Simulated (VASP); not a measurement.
# Cr3As2 (P3m1) in VASP: relaxation of cell and atoms with PBE

Aim: the relaxation of cell and atoms of Cr3As2 with PBE.

Everything below comes from runs of VASP 6.6.1. Logs are shortened: lines on timing, memory, paths and dates and some standing lists are left out, and cuts for length are marked.

## Step 1: The cell of the first run

Symmetry: P3m1, No. 156, trigonal system. The conventional cell has a = 4.115 Å, b = 4.115 Å, c = 6.395 Å, α = 90.00°, β = 90.00°, γ = 120.00°. Cr (site symmetry 3m) has 4 Cr at 2.38 to 2.58 Å and 3 As at 2.49 Å within 3.1 Å. Within 3.3 Å of Cr (site symmetry 3m) lie 3 Cr at 2.38 Å and 5 As at 2.51 to 3.29 Å. Within 3.3 Å of Cr (site symmetry 3m) lie 6 As at 2.46 to 3.00 Å and 1 Cr at 2.58 Å. As (site symmetry 3m) has 5 Cr at 2.46 to 3.29 Å within 3.3 Å. As (site symmetry 3m) has 9 Cr at 2.49 to 3.00 Å within 3.3 Å.

The cell was generated, and may not be a known phase.

## Step 2: Relaxation of cell and atoms, PBE, collinear spin, ferromagnetic start

Contents of INCAR:

```
SYSTEM = Cr3As2
  ALGO = Normal
  EDIFF = 1E-7
  EDIFFG = -0.08
  ENCUT = 500
  GGA = PE
  GGA_COMPAT = .FALSE.
  IBRION = 2
  ISIF = 3
  ISMEAR = 0
  ISPIN = 2
  LASPH = .TRUE.
  LCHARG = .FALSE.
  LMAXMIX = 4
  LORBIT = 11
  LREAL = .FALSE.
  LWAVE = .FALSE.
  MAGMOM = 3 3 3 0 0
  NELM = 200
  NELMIN = 4
  NSW = 36
  PREC = Accurate
  SIGMA = 0.2
```

Contents of KPOINTS:

```
k-points
0
G
  5 5 3
  0 0 0
```

Contents of POSCAR:

```
Cr3As2
1.0
    4.1154453400      0.0000000000      0.0000000000
   -2.0577226700      3.5640802100      0.0000000000
    0.0000000000      0.0000000000      6.3949895100
Cr As
3 2
Direct
    0.6666666700      0.3333333300      0.2000588400
    0.3333333300      0.6666666700      0.1907001500
    0.6666666700      0.3333333300      0.6041785600
    0.3333333300      0.6666666700      0.7057555700
    0.0000000000      0.0000000000      0.3171104900
```

Potentials or basis: VASP PAW PBE potentials, release 64 (Cr_pv, As).

Launch:

```
cat potpaw_PBE.64/Cr_pv/POTCAR potpaw_PBE.64/As/POTCAR > POTCAR
mpirun -np 1 vasp_std > vasp.out
```

OUTCAR:

```text
SYSTEM = Cr3As2
   EDIFF = 1E-7
   EDIFFG = -0.08
   ENCUT = 500
   GGA = PE
   IBRION = 2
   ISIF = 3
   ISMEAR = 0
   ISPIN = 2
   LASPH = .TRUE.
   LORBIT = 11
   LREAL = .FALSE.
   NELM = 200
   NELMIN = 4
   NSW = 36
   PREC = Accurate

 ion  position               nearest neighbor table
   1  0.667  0.333  0.200-   2 2.38   2 2.38   2 2.38   5 2.49   5 2.49   5 2.49   3 2.58
   2  0.333  0.667  0.191-   1 2.38   1 2.38   1 2.38   5 2.51   5 2.51   5 2.51
   3  0.667  0.333  0.604-   4 2.46   4 2.46   4 2.46   1 2.58   5 3.00   5 3.00   5 3.00
   4  0.333  0.667  0.706-   3 2.46   3 2.46   3 2.46
   5  0.000  0.000  0.317-   1 2.49   1 2.49   1 2.49   2 2.51   2 2.51   2 2.51   3 3.00   3 3.00
                             3 3.00

  LATTYP: Found a hexagonal cell.
 ALAT       =     4.1154453400
 C/A-ratio  =     1.5538997561

  Lattice vectors:

 A1 = (   4.1154453400,   0.0000000000,   0.0000000000)
 A2 = (  -2.0577226700,   3.5640802100,   0.0000000000)
 A3 = (   0.0000000000,   0.0000000000,   6.3949895100)

Analysis of symmetry for initial positions (statically):
=====================================================================
 Subroutine PRICEL returns:
 Original cell was already a primitive cell.

 Routine SETGRP: Setting up the symmetry group for a
 hexagonal supercell.

 Subroutine GETGRP returns: Found  6 space group operations
 (whereof  6 operations were pure point group operations)
 out of a pool of 24 trial point group operations.

The static configuration has the point symmetry C_3v.

Analysis of symmetry for dynamics (positions and initial velocities):
=====================================================================
 Subroutine PRICEL returns:
 Original cell was already a primitive cell.

 Routine SETGRP: Setting up the symmetry group for a
 hexagonal supercell.

 Subroutine GETGRP returns: Found  6 space group operations
 (whereof  6 operations were pure point group operations)
 out of a pool of 24 trial point group operations.

The dynamic configuration has the point symmetry C_3v.

Analysis of structural, dynamic, and magnetic symmetry:
=====================================================================
 Subroutine PRICEL returns:
 Original cell was already a primitive cell.

 Routine SETGRP: Setting up the symmetry group for a
 hexagonal supercell.

 Subroutine GETGRP returns: Found  6 space group operations
 (whereof  6 operations were pure point group operations)
 out of a pool of 24 trial point group operations.

The overall configuration has the point symmetry C_3v.

 Subroutine INISYM returns: Found  6 space group operations
 (whereof  6 operations are pure point group operations),
 and found     1 'primitive' translations

----------------------------------------------------------------------------------------

                                     Primitive cell

  volume of cell :      93.8003

  direct lattice vectors                    reciprocal lattice vectors
     4.115445340  0.000000000  0.000000000     0.242987069  0.140288650  0.000000000
    -2.057722670  3.564080210  0.000000000     0.000000000  0.280577299  0.000000000
     0.000000000  0.000000000  6.394989510     0.000000000  0.000000000  0.156372422

  length of vectors
     4.115445340  4.115445338  6.394989510     0.280577299  0.280577299  0.156372422

  position of ions in fractional coordinates (direct lattice)
     0.666666670  0.333333330  0.200058840
     0.333333330  0.666666670  0.190700150
     0.666666670  0.333333330  0.604178560
     0.333333330  0.666666670  0.705755570
     0.000000000  0.000000000  0.317110490

  ion indices of the primitive-cell ions
   primitive index   ion index
                 1           1
                 2           2
                 3           3
                 4           4
                 5           5

[... 32 lines left out ...]
  0.400000  0.200000  0.000000      6.000000
  0.000000  0.000000  0.333333      2.000000
  0.200000  0.000000  0.333333      6.000000
  0.000000  0.200000  0.333333      6.000000
  0.400000  0.000000  0.333333      6.000000
  0.000000  0.400000  0.333333      6.000000
  0.200000  0.200000  0.333333     12.000000
  0.400000  0.200000  0.333333     12.000000
   k-points           NKPTS =     12   k-points in BZ     NKDIM =     12   number of bands    NBANDS=     32
   number of dos      NEDOS =    301   number of ions     NIONS =      5
   total plane-waves  NPLWV =  43200
   dimension x,y,z NGX =    30 NGY =   30 NGZ =   48
   dimension x,y,z NGXF=    60 NGYF=   60 NGZF=   96
   ions per type =               3   2
   NGX,Y,Z   is equivalent  to a cutoff of  12.12, 12.12, 12.48 a.u.
   NGXF,Y,Z  is equivalent  to a cutoff of  24.24, 24.24, 24.96 a.u.
 SYSTEM =  Cr3As2
   PREC   = accura    normal or accurate (medium, high low for compatibility)
   ISTART =      0    job   : 0-new  1-cont  2-samecut
   ICHARG =      2    charge: 1-file 2-atom 10-const
   ISPIN  =      2    spin polarized calculation?
   LNONCOLLINEAR =      F non collinear calculations
   LSORBIT =      F    spin-orbit coupling
   LASPH  =      T    aspherical Exc in radial PAW
   ENCUT  =  500.0 eV  36.75 Ry    6.06 a.u.   7.50  7.50 11.66*2*pi/ulx,y,z
   NELM   =    200;   NELMIN=  4; NELMDL= -5     # of ELM steps
   EDIFF  = 0.1E-06   stopping-criterion for ELM
   LREAL  =      F    real-space projection
   EDIFFG = -.8E-01   stopping-criterion for IOM
   NSW    =     36    number of steps for IOM
   IBRION =      2    ionic relax: 0-MD 1-quasi-New 2-CG
   NFREE  =      1    steps in history (QN), initial steepest desc. (CG)
   ISIF   =      3    stress and relaxation
   ISYM   =      2    0-nonsym 1-usesym 2-fastsym
   POTIM  = 0.5000    time-step for ionic-motion
   TEBEG  =    0.0;   TEEND  =   0.0 temperature during run
   PSTRESS=    0.0 pullay stress
   NELECT =      46.0000    total number of electrons
   NUPDOWN=      -1.0000    fix difference up-down
   EMIN   =  10.00;   EMAX   =-10.00  energy-range for DOS
   EFERMI =   0.00;   METHOD = LEGACY
   ISMEAR =     0;   SIGMA  =   0.20  broadening in eV -4-tet -1-fermi 0-gaus
   EFERMI_NEDOS =   21; number of points for ismear=-14 and -15
   IALGO  =     38    algorithm
   IMIX   =      4    mixing-type and parameters
     AMIX     =   0.40;   BMIX     =  1.00
     AMIX_MAG =   1.60;   BMIX_MAG =  1.00
  volume/ion in A,a.u.               =      18.76       126.60
  Fermi-wavevector in a.u.,A,eV,Ry     =   1.290999  2.439635 22.676553  1.666680
  Thomas-Fermi vector in A             =   2.422796
   LORBIT       =     11    0 simple, 1 ext, 2 COOP (PROOUT), +10 PAW based schemes
   GGA     = PE    functional components
   LHFCALC =     F    Hartree Fock is set to
   AEXX    =    0.0000 exact exchange contribution
   IVDW    =     0    specifies the selected vdW correction
   LEPSILON=     F    determine dielectric tensor
   LRPA    =     F    only Hartree local field effects (RPA)
 conjugate gradient relaxation of ions
 spin polarized calculation
 Gauss-broadening in eV      SIGMA  =   0.20
  energy-cutoff  :      500.00
  volume of cell :       93.80
 maximum number of plane-waves:      2417
 NGX is ok and might be reduce to    30
   NGX = 15   NGY = 15   NGZ = 23

--------------------------------------- Ionic step        1  -------------------------------------------

 number of electron      45.9999979 magnetization       2.7218537

 Free energy of the ion-electron system (eV)
  ---------------------------------------------------
  ext. energy  EPLUGINS =         0.00000000
  ---------------------------------------------------
  free energy    TOTEN  =       -35.49702810 eV

  energy without entropy =      -35.40703659  energy(sigma->0) =      -35.45203234

------------------------ aborting loop because EDIFF is reached ----------------------------------------

  FORCE on cell =-STRESS in cart. coord.  units (eV):
  Direction    XX          YY          ZZ          XY          YZ          ZX
  --------------------------------------------------------------------------------------
  -------------------------------------------------------------------------------------
  Total        3.1388869      3.1388869     -4.5454634      0.0000000      0.0000000      0.0000000
  in kB       53.6144813     53.6144813    -77.6398348      0.0000000      0.0000000      0.0000000
  external PRESSURE =       9.8630426 kB  Pullay stress =       0.0000000 kB
[... 98 lines left out ...]
  FREE ENERGIE OF THE ION-ELECTRON SYSTEM (eV)
  ---------------------------------------------------
  free  energy   TOTEN  =       -36.1391895343 eV

  energy  without entropy=      -36.0562909128  energy(sigma->0) =      -36.09774022

[... ionic steps 4 to 18 ...]

--------------------------------------- Ionic step       19  -------------------------------------------

 number of electron      46.0000008 magnetization       0.1482377

------------------------ aborting loop because EDIFF is reached ----------------------------------------
[... 73 lines left out ...]
--------------------------------------- Ionic step       21  -------------------------------------------

 number of electron      46.0000008 magnetization       0.1137882

 Free energy of the ion-electron system (eV)
  ---------------------------------------------------
  ext. energy  EPLUGINS =         0.00000000
  ---------------------------------------------------
  free energy    TOTEN  =       -38.14411893 eV

  energy without entropy =      -38.05629472  energy(sigma->0) =      -38.10020682

 E-fermi :   8.9398     XC(G=0): -12.0989

 val. band max:        8.9276085053   @ k =   0.4000   0.0000   0.0000
 cond. band min:       8.9562666279   @ k =   0.2000   0.2000   0.0000
 fundamental gap:      0.0286581226
 Fermi energy:         8.9397942652

 spin component 1

 k-point     1 :       0.0000    0.0000    0.0000
  band No.  band energies     occupation
      1     -34.9551      1.00000
      2     -34.9551      1.00000
      3     -34.8728      1.00000
      4     -33.9961      1.00000
      5     -33.8526      1.00000
      6     -33.8526      1.00000
[... 409 lines left out ...]
     31      11.8842      0.00000
     32      13.2646      0.00000
 Fermi energy:         8.9397942652

 spin component 2

 k-point     1 :       0.0000    0.0000    0.0000
  band No.  band energies     occupation
      1     -34.9503      1.00000
      2     -34.9503      1.00000
      3     -34.8579      1.00000
      4     -33.9420      1.00000
      5     -33.8188      1.00000
      6     -33.8188      1.00000
[... 441 lines left out ...]
  FREE ENERGIE OF THE ION-ELECTRON SYSTEM (eV)
  ---------------------------------------------------
  free  energy   TOTEN  =       -38.1441189289 eV

  energy  without entropy=      -38.0562947184  energy(sigma->0) =      -38.10020682

 reached required accuracy - stopping structural energy minimisation

 total charge

# of ion       s       p       d       tot
------------------------------------------
    1        0.319   6.276   4.251  10.845
    2        0.329   6.365   4.436  11.130
    3        0.317   6.275   4.247  10.839
    4        1.192   1.536   0.083   2.810
    5        1.191   1.589   0.106   2.886
--------------------------------------------------
tot          3.348  22.040  13.122  38.510

 magnetization (x)

# of ion       s       p       d       tot
------------------------------------------
    1       -0.024  -0.017  -1.695  -1.735
    2        0.001   0.001   0.039   0.041
    3        0.024   0.020   1.758   1.802
    4       -0.001  -0.002   0.001  -0.001
    5       -0.000  -0.002   0.000  -0.002
--------------------------------------------------
tot          0.001   0.001   0.104   0.105
```

Run time: 39 min. Hardware: 1 thread of Oxide Virtual Turin-like, shared host; peak memory 0.23 GiB.

What came out:

| Item | Value |
| --- | --- |
| Free energy | -38.1441 eV |
| Relaxed volume | 14.33 Å³/atom |
| Relaxed cell | a = 4.076 Å, b = 4.076 Å, c = 4.980 Å, α = 90.00°, β = 90.00°, γ = 120.00° |
| Space group after relaxing (to 0.1 Å) | P-6m2 (No. 187) |
| Energy gained by relaxing | 529.4 meV/atom |
| Ionic steps | 21 |
| Pressure after relaxing | -0.1 GPa |
| Largest force after relaxing | 0.063 eV/Å |
| Net moment | 0.11 μB per cell |
| Site moments | Cr -1.74, +0.04, +1.80; As -0.00 μB |
| Valence electrons inside the program's atomic spheres | Cr 10.85, 11.13, 10.84; As 2.81, 2.89 |

Forces on the atoms (eV/Å):
```
Cr   0.000  0.000 -0.063
Cr   0.000  0.000  0.018
Cr   0.000  0.000 -0.011
As   0.000  0.000  0.009
As   0.000  0.000  0.046
```

The path:
| step | energy change (eV) | largest force (eV/Å) | pressure (GPa) | volume (Å³) |
| --- | --- | --- | --- | --- |
| 1 | 0.0000 | 1.6670 | 0.99 | 93.80 |
| 2 | -0.4458 | 1.3590 | -3.98 | 95.20 |
| 3 | -0.6422 | 0.8516 | -7.44 | 96.34 |
| 4 | -0.9034 | 0.9048 | -5.33 | 90.67 |
| 5 | -0.9400 | 1.1630 | -3.67 | 88.04 |
| 6 | -1.1129 | 1.2805 | -1.15 | 84.43 |
| 7 | -1.2130 | 1.7463 | 3.74 | 79.56 |
| 8 | -1.3644 | 1.8286 | 3.07 | 79.21 |
| 9 | -1.8112 | 1.4622 | 0.46 | 78.15 |
| 10 | -2.0910 | 1.0897 | -0.82 | 75.97 |
| 11 | -2.3117 | 0.9930 | -1.15 | 74.84 |
| 12 | -2.4023 | 1.1409 | -0.93 | 73.82 |
| 13 | -2.4099 | 1.2741 | -0.67 | 73.47 |
| 14 | -2.5684 | 0.8376 | -1.33 | 72.95 |
| 15 | -2.6352 | 0.2140 | -1.25 | 72.27 |
| 16 | -2.6354 | 0.2569 | -1.29 | 72.31 |
| 17 | -2.6434 | 0.1110 | 0.89 | 71.12 |
| 18 | -2.6436 | 0.1322 | 0.56 | 71.29 |
| 19 | -2.6462 | 0.0808 | 0.13 | 71.54 |
| 20 | -2.6464 | 0.0847 | -0.06 | 71.65 |
| 21 | -2.6471 | 0.0631 | -0.08 | 71.65 |

Final structure:
```cif
data_structure
_symmetry_space_group_name_H-M 'P 1'
_symmetry_Int_Tables_number 1
_cell_length_a 4.0760
_cell_length_b 4.0760
_cell_length_c 4.9797
_cell_angle_alpha 90.000
_cell_angle_beta 90.000
_cell_angle_gamma 120.000
_cell_volume 71.65
loop_
_atom_site_label
_atom_site_type_symbol
_atom_site_fract_x
_atom_site_fract_y
_atom_site_fract_z
_atom_site_occupancy
Cr1 Cr 0.66667 0.33333 0.04128 1
Cr2 Cr 0.33333 0.66667 0.30192 1
Cr3 Cr 0.66667 0.33333 0.57030 1
As1 As 0.33333 0.66667 0.80263 1
As2 As 0.00000 0.00000 0.30167 1
```

Caveat: the volume moved by over 15 % at a fixed basis, so the end points are rough; the relaxation stopped at a loose force limit of 0.08 eV/Å, so its end isn't a converged minimum.
